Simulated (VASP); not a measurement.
# Al (C222_1) in VASP: notebook, part 2 of 2

VASP 6.6.1.

## 5. Single point, PBE+D3(BJ) (atoms displaced along a vibrational mode)

Input file INCAR:

```
PREC     = Accurate       # precision mode
ENCUT    = 520            # plane-wave cutoff, eV
EDIFF    = 1E-7           # SCF threshold, eV
ISMEAR   = 0              # smearing method
SIGMA    = 0.15           # smearing width, eV
LREAL    = F              # projectors in reciprocal space
LASPH    = T              # aspherical terms in the spheres
NELM     = 80             # most SCF steps
ALGO     = Fast           # electronic algorithm
ISIF     = 2              # what is computed and relaxed
LWAVE    = F              # write WAVECAR
LCHARG   = F              # write CHGCAR
GGA      = PE             # functional
IVDW     = 12             # dispersion correction
NBANDS   = 14             # bands
```

Input file KPOINTS:

```
Automatic mesh
0
Gamma
  18 18 4
```

Input file POSCAR:

```
Al
1.0
    2.8144222649      0.0000000000      0.0000000000
   -1.4072111325      2.4373611784      0.0000000000
    0.0000000000      0.0000000000      9.2410470711
Al
4
Direct
   -0.0862699258      0.0000000000      0.0000000000
    0.3333333333      0.6666666667      0.2500000000
    0.0862699258      0.0000000000      0.5000000000
    0.6666666667      0.3333333333      0.7500000000
```

The run is started by

```console
$ cat potpaw_PBE.64/Al/POTCAR > POTCAR
$ mpirun -np 1 vasp_std > vasp.out
```

It took 4.3 min on 1 thread of Intel Xeon Platinum 8259CL at 2.50GHz (Skylake/Cascade Lake), shared host; peak memory 0.32 GiB.

It converged, with:

* Free energy: -16.2670 eV
* Pressure: 0.5 GPa
* Largest force: 0.203 eV/Å
* Band gap on the k mesh: zero (bands 6 and 7 overlap by 5.53 eV)
* Dispersion energy per atom: -0.351 eV

Forces in eV/Å, atoms in the order of the input:
```
Al   0.203  0.000  0.000
Al   0.000 -0.082  0.000
Al  -0.203  0.000  0.000
Al   0.000  0.082  0.000
```

Stress tensor (GPa, compression positive):
```
0.02 0.00 0.00
0.00 0.05 0.00
0.00 0.00 1.51
```

Levels at points of the mesh, in eV from the Fermi level:
| k point | band 3 | band 4 | band 5 | band 6 | band 7 | band 8 | band 9 | band 10 |
| --- | --- | --- | --- | --- | --- | --- | --- | --- |
| (0.00, 0.00, 0.00) | -9.66 | -4.76 | -4.47 | 3.43 | 3.44 | 11.12 | 11.21 | 11.23 |
| (0.50, 0.00, 0.00) | -3.96 | -3.92 | -3.36 | -3.31 | 0.93 | 1.20 | 1.44 | 1.67 |
| (0.00, 0.50, 0.00) | -3.99 | -3.94 | -3.33 | -3.26 | 0.83 | 1.28 | 1.38 | 1.73 |
| (0.00, 0.00, 0.50) | -7.54 | -7.54 | -0.93 | -0.93 | 8.35 | 8.35 | 11.45 | 11.46 |
| (0.50, 0.00, 0.50) | -4.87 | -4.87 | -1.94 | -1.94 | -1.12 | -1.12 | 4.60 | 4.60 |
| (0.00, 0.50, 0.50) | -4.86 | -4.86 | -1.87 | -1.87 | -1.18 | -1.18 | 4.61 | 4.61 |

Caveat: the cell differs from its parent crystal (atoms displaced along a vibrational mode).

## 6. Single point, PBE+D3(BJ)

Input file INCAR:

```
ALGO = Normal
EDIFF = 1E-6
ENCUT = 500
GGA = PE
GGA_COMPAT = F
ISIF = 2
ISMEAR = 0
ISYM = 0
IVDW = 12
LASPH = T
LCHARG = F
LREAL = F
LWAVE = F
NBANDS = 14
NELM = 120
PREC = Accurate
SIGMA = 0.15
```

Input file KPOINTS:

```
k-points
0
Gamma
  18 18 4
```

Input file POSCAR:

```
Al
1.0
    2.8144222649      0.0000000000      0.0000000000
   -1.4072111325      2.4373611784      0.0000000000
    0.0000000000      0.0000000000      9.2410470711
Al
4
Direct
   -0.0431349629      0.0000000000      0.0000000000
    0.3333333333      0.6666666667      0.2500000000
    0.0431349629      0.0000000000      0.5000000000
    0.6666666667      0.3333333333      0.7500000000
```

Potentials or basis: VASP PAW PBE potentials, release 64 (Al).

The run is started by

```console
$ cat potpaw_PBE.64/Al/POTCAR > POTCAR
$ mpirun -np 1 vasp_std > vasp.out
```

OUTCAR:

```text
EDIFF = 1E-6
   ENCUT = 500
   GGA = PE
   ISIF = 2
   ISMEAR = 0
   ISYM = 0
   IVDW = 12
   LASPH = T
   LREAL = F
   NELM = 120
   PREC = Accurate
 IVDW          = 12

 ion  position               nearest neighbor table
   1  0.957  0.000  0.000-   4 2.77   2 2.77   2 2.83   4 2.83   2 2.89   4 2.89
   2  0.333  0.667  0.250-   3 2.77   1 2.77   1 2.83   3 2.83   1 2.89   3 2.89
   3  0.043  0.000  0.500-   2 2.77   4 2.77   4 2.83   2 2.83   4 2.89   2 2.89
   4  0.667  0.333  0.750-   1 2.77   3 2.77   3 2.83   1 2.83   3 2.89   1 2.89

IMPORTANT INFORMATION: All symmetrisations will be switched off!
NOSYMM: (Re-)initialisation of all symmetry stuff for point group C_1.

----------------------------------------------------------------------------------------

                                     Primitive cell

  volume of cell :      63.3914

  direct lattice vectors                    reciprocal lattice vectors
     2.814422265  0.000000000  0.000000000     0.355312709  0.205139888  0.000000000
    -1.407211133  2.437361178  0.000000000     0.000000000  0.410279777  0.000000000
     0.000000000  0.000000000  9.241047071     0.000000000  0.000000000  0.108212846

  length of vectors
     2.814422265  2.814422265  9.241047071     0.410279777  0.410279777  0.108212846

  position of ions in fractional coordinates (direct lattice)
     0.956865037  0.000000000  0.000000000
     0.333333333  0.666666667  0.250000000
     0.043134963  0.000000000  0.500000000
     0.666666667  0.333333333  0.750000000

  ion indices of the primitive-cell ions
   primitive index   ion index
                 1           1
                 2           2
                 3           3
                 4           4

----------------------------------------------------------------------------------------

 KPOINTS: k-points

Automatic generation of k-mesh.
 Grid dimensions read from file:
 generate k-points for:   18   18    4
[... 95 lines left out ...]
 non-spin polarized calculation
 Gauss-broadening in eV      SIGMA  =   0.15
  energy-cutoff  :      500.00
  volume of cell :       63.39
 maximum number of plane-waves:      1631
 NGX is ok and might be reduce to    24

 number of electron      12.0000000 magnetization

 Free energy of the ion-electron system (eV)
  ---------------------------------------------------
  ext. energy  EPLUGINS =         0.00000000
  ---------------------------------------------------
  free energy    TOTEN  =       -14.90066950 eV

  energy without entropy =      -14.88257621  energy(sigma->0) =      -14.89162285

 E-fermi :   8.3957     XC(G=0): -10.3437

 val. band max:        8.3890652123   @ k =   0.3889   0.0556   0.0000
 cond. band min:       8.4075089799   @ k =   0.2778   0.1111   0.2500
 fundamental gap:      0.0184437676
 Fermi energy:         8.3956642847

 k-point     1 :       0.0000    0.0000    0.0000
  band No.  band energies     occupation
      1      -2.9902      2.00000
      2      -1.2701      2.00000
      3      -1.2652      2.00000
      4       3.6422      2.00000
      5       3.9244      2.00000
      6      11.8399      0.00000
      7      11.8513      0.00000
      8      19.5003      0.00000
      9      19.5287      0.00000
     10      19.6266      0.00000
     11      19.6549      0.00000
     12      20.6005      0.00000
     13      20.6040      0.00000
     14      20.7280      0.00000
[... 377 lines left out ...]
      1       1.8409      2.00000
      2       3.4767      2.00000
      3       3.4844      2.00000
      4       4.4651      2.00000
      5       6.1547      2.00000
      6       6.1737      2.00000
      7       8.2471      1.83874
      8       8.8000      0.00014
      9      10.8215      0.00000
     10      11.2292      0.00000
     11      14.3410      0.00000
     12      15.1098      0.00000
     13      15.8360      0.00000
     14      15.8494      0.00000

 [... further k-points ...]

------------------------ aborting loop because EDIFF is reached ----------------------------------------

 Edisp (eV)   -1.40285

 E8    (eV) :    -0.6277

  FORCE on cell =-STRESS in cart. coord.  units (eV):
  Direction    XX          YY          ZZ          XY          YZ          ZX
  --------------------------------------------------------------------------------------
  -------------------------------------------------------------------------------------
  Total      -0.02936    -0.02995     0.22134    -0.00000     0.00000     0.00000
  in kB      -0.74200    -0.75687     5.59418    -0.00001     0.00000     0.00000
  external pressure =        1.37 kB  Pullay stress =        0.00 kB

 VOLUME and BASIS-vectors are now :
 -----------------------------------------------------------------------------
  energy-cutoff  :      500.00
  volume of cell :       63.39
      direct lattice vectors                 reciprocal lattice vectors
     2.814422265  0.000000000  0.000000000     0.355312709  0.205139888  0.000000000
    -1.407211133  2.437361178  0.000000000     0.000000000  0.410279777  0.000000000
     0.000000000  0.000000000  9.241047071     0.000000000  0.000000000  0.108212846

 POSITION                                       TOTAL-FORCE (eV/Angst)
 -----------------------------------------------------------------------------------
      2.69302      0.00000      0.00000         0.099006      0.000000      0.000001
     -0.00000      1.62491      2.31026         0.000000     -0.020860      0.000002
      0.12140      0.00000      4.62052        -0.099006      0.000000     -0.000001
      1.40721      0.81245      6.93079         0.000000      0.020860     -0.000002
 -----------------------------------------------------------------------------------
    total drift:                               -0.000000      0.000000      0.000000

  FREE ENERGIE OF THE ION-ELECTRON SYSTEM (eV)
  ---------------------------------------------------
  free  energy   TOTEN  =       -16.3035193155 eV

  energy  without entropy=      -16.2854260285  energy(sigma->0) =      -16.29447267
```

stdout:

```text
POSCAR found type information on POSCAR Al
 POSCAR found :  1 types and       4 ions
 scaLAPACK will be used
 LDA part: xc-table for (Slater+PW92), standard interpolation
 POSCAR, INCAR and KPOINTS ok, starting setup
 FFT: planning ... GRIDC
 FFT: planning ... GRID_SOFT
 FFT: planning ... GRID
 WAVECAR not read
 entering main loop
```

Wall time 7.5 min (1 thread of Oxide Virtual Turin-like, shared host); peak memory 0.47 GiB.

What came out:

```yaml
Free_energy: -16.3035 eV
Pressure: 0.1 GPa
Largest_force: 0.099 eV/Å
Band_gap_on_the_k_mesh: zero (bands 6 and 7 overlap by 5.51 eV)
Dispersion_energy_per_atom: -0.351 eV
```

Forces in eV/Å, atoms in the order of the input:
```
Al   0.099  0.000  0.000
Al   0.000 -0.021  0.000
Al  -0.099  0.000  0.000
Al   0.000  0.021  0.000
```

Stress tensor (GPa, compression positive):
```
-0.07  0.00  0.00
 0.00 -0.08  0.00
 0.00  0.00  0.56
```

Levels at points of the mesh, in eV from the Fermi level:
| k point | band 3 | band 4 | band 5 | band 6 | band 7 | band 8 | band 9 | band 10 |
| --- | --- | --- | --- | --- | --- | --- | --- | --- |
| (0.00, 0.00, 0.00) | -9.66 | -4.75 | -4.47 | 3.44 | 3.46 | 11.10 | 11.13 | 11.23 |
| (0.50, 0.00, 0.00) | -3.98 | -3.94 | -3.34 | -3.28 | 0.87 | 1.26 | 1.39 | 1.70 |
| (0.00, 0.50, 0.00) | -3.99 | -3.94 | -3.33 | -3.26 | 0.84 | 1.28 | 1.38 | 1.72 |
| (0.50, 0.50, 0.00) | -3.98 | -3.94 | -3.34 | -3.28 | 0.87 | 1.26 | 1.39 | 1.70 |
| (0.00, 0.00, 0.50) | -7.54 | -7.54 | -0.93 | -0.93 | 8.39 | 8.39 | 11.44 | 11.44 |
| (0.50, 0.00, 0.50) | -4.86 | -4.86 | -1.89 | -1.89 | -1.17 | -1.17 | 4.65 | 4.65 |
| (0.00, 0.50, 0.50) | -4.86 | -4.86 | -1.87 | -1.87 | -1.19 | -1.19 | 4.66 | 4.66 |
| (0.50, 0.50, 0.50) | -4.86 | -4.86 | -1.89 | -1.89 | -1.17 | -1.17 | 4.65 | 4.65 |

## 7. Summary

| cell | cutoff (eV) | gap on the mesh (eV) | pressure (GPa) | largest force (eV/Å) |
| --- | --- | --- | --- | --- |
| as given, atomic positions A | 520 | none | 1.2 | 0.31 |
| as given, atomic positions B | 520 | none | 0.1 | 0.10 |
| as given, atomic positions C | 520 | none | 2.0 | 0.43 |
| as given, atomic positions D | 520 | none | 0.5 | 0.20 |
| as given, atomic positions B | 500 | none | 0.1 | 0.10 |

Alike in all rows: task single point; level PBE+D3(BJ); potentials or basis VASP PAW PBE potentials, release 64 (Al); no spin polarisation; k mesh 18 × 18 × 4; smearing gaussian 0.15 eV.

Caveats: the stress differs along the axes, from 0 to 5 GPa (at least some runs).

Total energies depend on the potentials used, so only differences within one code and one set of settings carry meaning.

The gap in the log of VASP goes by the Fermi energy; the results here count the filled bands.